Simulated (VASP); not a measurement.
**CaO: single point with PBE**

Crystal: CaO.

```
CELL_PARAMETERS angstrom
0.00000 2.60673 2.60673
2.60673 0.00000 2.60673
2.60673 2.60673 0.00000
ATOMIC_POSITIONS crystal
Ca 0.00000 0.00000 0.00000
O 0.25000 0.25000 0.25000
```

* Program: VASP 6.6.1
* Task: single point
* Functional: PBE
* Potentials or basis: VASP PAW PBE potentials, release 64 (Ca_sv, O)
* Cutoff: 600 eV
* k mesh: 14 × 14 × 14
* Occupations: gaussian, width 0.01 eV
* Spin: no spin polarisation
* Dipole correction: no
* Further INCAR settings: ALGO = Normal; EDIFF = 1e-06; NBANDS = 15

- Pressure: 1.8 GPa
- Band gap on the k mesh: 3.33 eV (least direct gap 3.95 eV)

Levels at points of the mesh, in eV from the valence-band top:
```tsv
k point	band 6	band 7	band 8	band 9	band 10	band 11
(0.00, 0.00, 0.00)	-0.63	-0.63	-0.63	3.33	7.97	7.97
(0.50, 0.00, 0.00)	-0.99	-0.37	-0.37	6.14	7.88	7.88
(0.50, 0.50, 0.00)	-1.43	0.00	0.00	4.93	6.63	9.01
```

Wall time 57 s on 1 thread of Intel Xeon 8259CL (shared host), peak memory 0.22 GiB.

Caveat: the structure was generated, so it needn't be the stable form of CaO. A k mesh can miss the band edges.
